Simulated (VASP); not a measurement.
The system is YSb (zincblende type).

```
Y Sb
1.0
     0.00000    3.10723    3.10723
     3.10723    0.00000    3.10723
     3.10723    3.10723    0.00000
Y Sb
1 1
Direct
  0.00000 0.00000 0.00000
  0.25000 0.25000 0.25000
```

```yaml
Program: VASP 6.6.1
Task: relaxation of cell and atoms
Functional: LDA
Potentials_or_basis: VASP PAW LDA potentials, release 64 (Y_sv, Sb)
Cutoff: 500 eV
k_mesh: 12 × 12 × 12
Occupations: fermi-dirac, width 0.1 eV
Spin: no spin polarisation
```

At the start: pressure 19.0 GPa; volume 30.00 Å³/atom.

Q: Where does the relaxation end?

A: Over 19 steps the energy falls by 444.2 meV/atom and the volume is 39.27 Å³/atom (+30.9 %); space group F-43m (No. 216, to 0.1 Å) before and after.

The path:
```
step  energy change (eV)  largest force (eV/Å)  pressure (GPa)  volume (Å³)
   1              0.0000                0.0000           18.99        60.00
   2             -0.5007                0.0000           -5.84        96.48
   3             -0.8883                0.0000           -0.14        78.79
   4             -0.8884                0.0000            0.09        78.38
   5             -0.8884                0.0000            0.09        78.38
   6             -0.8884                0.0000            0.09        78.39
   7             -0.8884                0.0000            0.08        78.39
   8             -0.8884                0.0000            0.08        78.39
   9             -0.8884                0.0000            0.08        78.39
  10             -0.8884                0.0000            0.08        78.39
  11             -0.8884                0.0000            0.08        78.39
  12             -0.8884                0.0000            0.08        78.39
  13             -0.8884                0.0000            0.08        78.39
  14             -0.8884                0.0000            0.08        78.39
  15             -0.8884                0.0000            0.08        78.40
  16             -0.8884                0.0000            0.08        78.41
  17             -0.8884                0.0000            0.06        78.42
  18             -0.8884                0.0000            0.04        78.46
  19             -0.8884                0.0000            0.00        78.54
```

Final structure:
```yaml
crystal:
  lattice:
    - [0.00000, 3.39902, 3.39902]
    - [3.39902, 0.00000, 3.39902]
    - [3.39902, 3.39902, 0.00000]
  atoms:
    - { symbol: Y, position: [0.00000, 0.00000, 0.00000] }
    - { symbol: Sb, position: [0.25000, 0.25000, 0.25000] }
```

Caveat: the volume moved by over 15 % at a fixed basis, so the end points are rough.

The LDA cell relaxation behind this (2 atoms in its input) took 4.3 min of wall time on one MPI rank of Intel Xeon 8481C. Command: `mpirun -np 1 vasp_std > vasp.out`. The host was shared with other jobs.
